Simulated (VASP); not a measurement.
# HfSi (Pnma) in VASP: a series of runs, part 2 of 2

VASP 6.6.1. Earlier steps stand in the parts before.

## 3. Single point, PBEsol (16.18 Å³/atom)

This run uses another cell than the first one, of 16.18 Å³/atom.

INCAR

```
ALGO = Normal
EDIFF = 1E-6
ENCUT = 520
GGA = PS
ISIF = 2
ISMEAR = 0
LASPH = T
LCHARG = T
LELF = T
LREAL = F
LVHAR = T
LWAVE = F
NBANDS = 38
NELM = 100
PREC = Accurate
SIGMA = 0.1
```

KPOINTS

```
k-points
0
Gamma
  6 10 8
```

POSCAR

```
HfSi
1.0
    6.7481708996      0.0000000000      0.0000000000
    0.0000000000      3.7199355857      0.0000000000
    0.0000000000      0.0000000000      5.1551961439
Hf Si
4 4
Direct
    0.1752265214      0.2500000000      0.1261005889
    0.3247734786      0.7500000000      0.6261005889
    0.6752265214      0.2500000000      0.3738994111
    0.8247734786      0.7500000000      0.8738994111
    0.0430202350      0.2500000000      0.6397340021
    0.4569797650      0.7500000000      0.1397340021
    0.5430202350      0.2500000000      0.8602659979
    0.9569797650      0.7500000000      0.3602659979
```

Potentials or basis: VASP PAW PBE potentials, release 64 (Hf_pv, Si).

Command:

```sh
$ cat potpaw_PBE.64/Hf_pv/POTCAR potpaw_PBE.64/Si/POTCAR > POTCAR
$ mpirun -np 1 vasp_std > vasp.out
```

OUTCAR:

```text
EDIFF = 1E-6
   ENCUT = 520
   GGA = PS
   ISIF = 2
   ISMEAR = 0
   LASPH = T
   LREAL = F
   NELM = 100
   PREC = Accurate

 ion  position               nearest neighbor table
   1  0.175  0.250  0.126-   6 2.66   6 2.66   5 2.66   8 2.66   8 2.66   5 2.79   7 2.84   4 3.28
                             4 3.28   2 3.33   2 3.33   2 3.33   2 3.33   3 3.61   3 3.61
   2  0.325  0.750  0.626-   5 2.66   5 2.66   6 2.66   7 2.66   7 2.66   6 2.79   8 2.84   3 3.28
                             3 3.28   1 3.33   1 3.33   1 3.33   1 3.33   4 3.61   4 3.61
   3  0.675  0.250  0.374-   8 2.66   8 2.66   7 2.66   6 2.66   6 2.66   7 2.79   5 2.84   2 3.28
                             2 3.28   4 3.33   4 3.33   4 3.33   4 3.33   1 3.61   1 3.61
   4  0.825  0.750  0.874-   7 2.66   7 2.66   8 2.66   5 2.66   5 2.66   8 2.79   6 2.84   1 3.28
                             1 3.28   3 3.33   3 3.33   3 3.33   3 3.33   2 3.61   2 3.61
   5  0.043  0.250  0.640-   8 2.42   8 2.42   2 2.66   2 2.66   1 2.66   4 2.66   4 2.66   1 2.79
                             3 2.84
   6  0.457  0.750  0.140-   7 2.42   7 2.42   1 2.66   1 2.66   2 2.66   3 2.66   3 2.66   2 2.79
                             4 2.84
   7  0.543  0.250  0.860-   6 2.42   6 2.42   4 2.66   4 2.66   3 2.66   2 2.66   2 2.66   3 2.79
                             1 2.84
   8  0.957  0.750  0.360-   5 2.42   5 2.42   3 2.66   3 2.66   4 2.66   1 2.66   1 2.66   4 2.79
                             2 2.84

[... 1188 lines left out ...]
     38      11.8602      0.00000

 [... further k-points ...]

------------------------ aborting loop because EDIFF is reached ----------------------------------------

  FORCE on cell =-STRESS in cart. coord.  units (eV):
  Direction    XX          YY          ZZ          XY          YZ          ZX
  --------------------------------------------------------------------------------------
  -------------------------------------------------------------------------------------
  Total        4.3170229      4.3248001      4.2802311      0.0000000      0.0000000      0.0000000
  in kB       53.4476047     53.5438920     52.9920975      0.0000000      0.0000000      0.0000000
  external PRESSURE =      53.3278647 kB  Pullay stress =       0.0000000 kB

 VOLUME and BASIS-vectors are now :
 -----------------------------------------------------------------------------
  energy-cutoff  :      520.00
  volume of cell :      129.41
      direct lattice vectors                 reciprocal lattice vectors
     6.748170900  0.000000000  0.000000000     0.148188304  0.000000000  0.000000000
     0.000000000  3.719935586  0.000000000     0.000000000  0.268821859  0.000000000
     0.000000000  0.000000000  5.155196144     0.000000000  0.000000000  0.193979040

 POSITION                                       TOTAL-FORCE (eV/Angst)
 -----------------------------------------------------------------------------------
      1.18246      0.92998      0.65007        -0.001149      0.000000     -0.006526
      2.19163      2.78995      3.22767         0.001149      0.000000     -0.006526
      4.55654      0.92998      1.92752        -0.001149     -0.000000      0.006526
      5.56571      2.78995      4.50512         0.001149     -0.000000      0.006526
      0.29031      0.92998      3.29795        -0.004851      0.000000     -0.008722
      3.08378      2.78995      0.72036         0.004851      0.000000     -0.008722
      3.66439      0.92998      4.43484        -0.004851      0.000000      0.008722
      6.45786      2.78995      1.85724         0.004851      0.000000      0.008722
 -----------------------------------------------------------------------------------
    total drift:                                0.000000     -0.000000     -0.000000

  FREE ENERGIE OF THE ION-ELECTRON SYSTEM (eV)
  ---------------------------------------------------
  free  energy   TOTEN  =       -72.1474982753 eV

  energy  without entropy=      -72.1396353422  energy(sigma->0) =      -72.14356681
```

OSZICAR:

```text
N       E                     dE             d eps       ncg     rms          rms(c)
DAV:   1     0.213279207807E+03    0.21328E+03   -0.28951E+04  9136   0.139E+03
DAV:   2    -0.610496476602E+02   -0.27433E+03   -0.26524E+03 10766   0.324E+02
DAV:   3    -0.748635202537E+02   -0.13814E+02   -0.13545E+02 11636   0.492E+01
DAV:   4    -0.750920678461E+02   -0.22855E+00   -0.22761E+00 11478   0.692E+00
DAV:   5    -0.750948729578E+02   -0.28051E-02   -0.28035E-02 11278   0.758E-01    0.100E+02
DAV:   6    -0.724802855024E+02    0.26146E+01   -0.65786E+00 10614   0.887E+00    0.617E+01
DAV:   7    -0.722728248222E+02    0.20746E+00   -0.36942E+00 11586   0.740E+00    0.735E+00
DAV:   8    -0.721474281017E+02    0.12540E+00   -0.73957E-01 10130   0.300E+00    0.116E+00
DAV:   9    -0.721478758056E+02   -0.44770E-03   -0.34442E-02 11500   0.815E-01    0.728E-01
DAV:  10    -0.721475016599E+02    0.37415E-03   -0.23798E-03 11106   0.159E-01    0.407E-01
DAV:  11    -0.721475019336E+02   -0.27370E-06   -0.19580E-04 11294   0.504E-02    0.752E-02
DAV:  12    -0.721474980126E+02    0.39210E-05   -0.77199E-06 10424   0.117E-02    0.259E-02
DAV:  13    -0.721474982753E+02   -0.26268E-06   -0.93557E-07  6908   0.443E-03
   1 F= -.72147498E+02 E0= -.72143567E+02  d E =-.786293E-02
```

stdout:

```text
POSCAR found type information on POSCAR HfSi
 POSCAR found :  2 types and       8 ions
 scaLAPACK will be used
 -----------------------------------------------------------------------------
|                                                                             |
|                                                                             |
|     You enforced a specific xc type in the INCAR file but a different       |
|     I HOPE YOU KNOW WHAT YOU ARE DOING!                                     |
|                                                                             |
 -----------------------------------------------------------------------------

 LDA part: xc-table for (Slater+PW92), standard interpolation
 POSCAR, INCAR and KPOINTS ok, starting setup
 FFT: planning ... GRIDC
 FFT: planning ... GRID_SOFT
 FFT: planning ... GRID
 WAVECAR not read
 entering main loop
```

It took 3.3 min on 1 thread of Intel Xeon 6975P-C (Granite Rapids), shared host; peak memory 0.54 GiB.

Results:

| Property | Result |
| --- | --- |
| Free energy | -72.1475 eV |
| Pressure | 5.3 GPa |
| Largest force | 0.010 eV/Å |
| Band gap on the k mesh | zero (bands 28 and 29 overlap by 0.41 eV) |

Forces in eV/Å, atoms in the order of the input:
```
Hf  -0.001  0.000 -0.007
Hf   0.001  0.000 -0.007
Hf  -0.001  0.000  0.007
Hf   0.001  0.000  0.007
Si  -0.005  0.000 -0.009
Si   0.005  0.000 -0.009
Si  -0.005  0.000  0.009
Si   0.005  0.000  0.009
```

Caveat: the cell stands under pressure; the PAW data sets were made with another functional, which shifts forces and pressure a little; spin-orbit coupling is left out, which moves the levels of the heavy elements.

## 4. Relaxation of shape and atoms at fixed volume, PBEsol (15.68 Å³/atom)

INCAR

```
SYSTEM = HfSi
PREC = Accurate ; ENCUT = 600
EDIFF = 1E-6 ; ISMEAR = 0
SIGMA = 0.1 ; LREAL = .FALSE.
LASPH = .TRUE. ; NELM = 80
ALGO = Fast ; ISIF = 4
LWAVE = .FALSE. ; LCHARG = .FALSE.
GGA = PS ; IBRION = 2
NSW = 50 ; EDIFFG = -0.01
```

KPOINTS

```
Automatic mesh
0
G
  6 10 8
  0 0 0
```

Edit POSCAR of step 3 so:

```diff
@@ -2,5 +2,5 @@
 1.0
-    6.7481708996      0.0000000000      0.0000000000
-    0.0000000000      3.7199355857      0.0000000000
-    0.0000000000      0.0000000000      5.1551961439
+    6.6778723405      0.0000000000      0.0000000000
+    0.0000000000      3.6811834385      0.0000000000
+    0.0000000000      0.0000000000      5.1014922786
 Hf Si
```

Command:

```sh
$ cat potpaw_PBE.64/Hf_pv/POTCAR potpaw_PBE.64/Si/POTCAR > POTCAR
$ mpirun -np 1 vasp_std > vasp.out
```

Wall time 24 min (1 thread of Oxide Virtual Turin-like, shared host); peak memory 0.57 GiB.

The run converged. Its results:

```
Free energy                  : -71.9403 eV
Energy gained by relaxing    : 0.1 meV/atom
Ionic steps                  : 7
Pressure after relaxing      : 11.5 GPa
Largest force after relaxing : 0.005 eV/Å
Band gap on the k mesh       : zero (bands 28 and 29 overlap by 0.42 eV)
```

Forces on the atoms (eV/Å):
```
Hf  -0.002  0.000  0.001
Hf   0.002  0.000  0.001
Hf  -0.002  0.000 -0.001
Hf   0.002  0.000 -0.001
Si   0.004  0.000 -0.002
Si  -0.004  0.000 -0.002
Si   0.004  0.000  0.002
Si  -0.004  0.000  0.002
```

The path:
| step | energy change (eV) | largest force (eV/Å) | pressure (GPa) | volume (Å³) |
| --- | --- | --- | --- | --- |
| 1 | 0.0000 | 0.0310 | 11.51 | 125.41 |
| 2 | -0.0003 | 0.0235 | 11.49 | 125.41 |
| 3 | -0.0003 | 0.0252 | 11.48 | 125.41 |
| 4 | -0.0003 | 0.0257 | 11.48 | 125.41 |
| 5 | -0.0004 | 0.0123 | 11.48 | 125.41 |
| 6 | -0.0004 | 0.0120 | 11.48 | 125.41 |
| 7 | -0.0004 | 0.0050 | 11.48 | 125.41 |

Final structure:
```
CELL_PARAMETERS angstrom
6.67232 0.00000 0.00000
0.00000 3.68068 0.00000
0.00000 0.00000 5.10644
ATOMIC_POSITIONS crystal
Hf 0.17490 0.25000 0.12566
Hf 0.32510 0.75000 0.62566
Hf 0.67490 0.25000 0.37434
Hf 0.82510 0.75000 0.87434
Si 0.04289 0.25000 0.63925
Si 0.45711 0.75000 0.13925
Si 0.54289 0.25000 0.86075
Si 0.95711 0.75000 0.36075
```

Levels at points of the mesh, in eV from the Fermi level:
```csv
k point,band 25,band 26,band 27,band 28,band 29,band 30,band 31,band 32
"(0.00, 0.00, 0.00)",-0.90,-0.55,-0.38,-0.27,0.38,0.68,0.92,1.31
"(0.50, 0.00, 0.00)",-0.98,-0.98,-0.68,-0.68,0.14,0.14,1.18,1.18
"(0.00, 0.50, 0.00)",-2.20,-2.20,-1.71,-1.71,2.29,2.29,2.78,2.78
"(0.50, 0.50, 0.00)",-2.08,-2.08,-2.08,-2.08,3.16,3.16,3.16,3.16
"(0.00, 0.00, 0.50)",-1.30,-1.30,-0.17,-0.17,0.93,0.93,1.05,1.05
"(0.50, 0.00, 0.50)",-1.32,-1.32,-0.79,-0.79,0.59,0.59,1.38,1.38
"(0.00, 0.50, 0.50)",-0.83,-0.83,-0.62,-0.62,-0.11,-0.11,0.89,0.89
"(0.50, 0.50, 0.50)",-1.82,-1.82,-1.82,-1.82,2.07,2.07,2.07,2.07
```

Caveat: the PAW data sets were made with another functional, which shifts forces and pressure a little; spin-orbit coupling is left out, which moves the levels of the heavy elements.

## 5. Summary

```csv
task,cell,cutoff (eV),gap on the mesh (eV),pressure (GPa),largest force (eV/Å)
single point,"a = 6.671, b = 3.681, c = 5.107 Å, 8 atoms, atomic positions A",520,none,11.5,0.02
single point,"a = 6.748, b = 3.720, c = 5.155 Å, 8 atoms, atomic positions B",520,none,5.3,0.01
relaxation of shape and atoms at fixed volume,"relaxed from a = 6.678, b = 3.681, c = 5.101 Å, 8 atoms, atomic positions B",600,none,11.5,-
```

Alike in all rows: level PBEsol; potentials or basis VASP PAW PBE potentials, release 64 (Hf_pv, Si); no spin polarisation; k mesh 6 × 10 × 8; smearing gaussian 0.1 eV.

Caveats: the PAW data sets were made with another functional, which shifts forces and pressure a little; spin-orbit coupling is left out, which moves the levels of the heavy elements; the cell stands under pressure (at least some runs).

Total energies depend on the potentials used, so only differences within one code and one set of settings carry meaning.
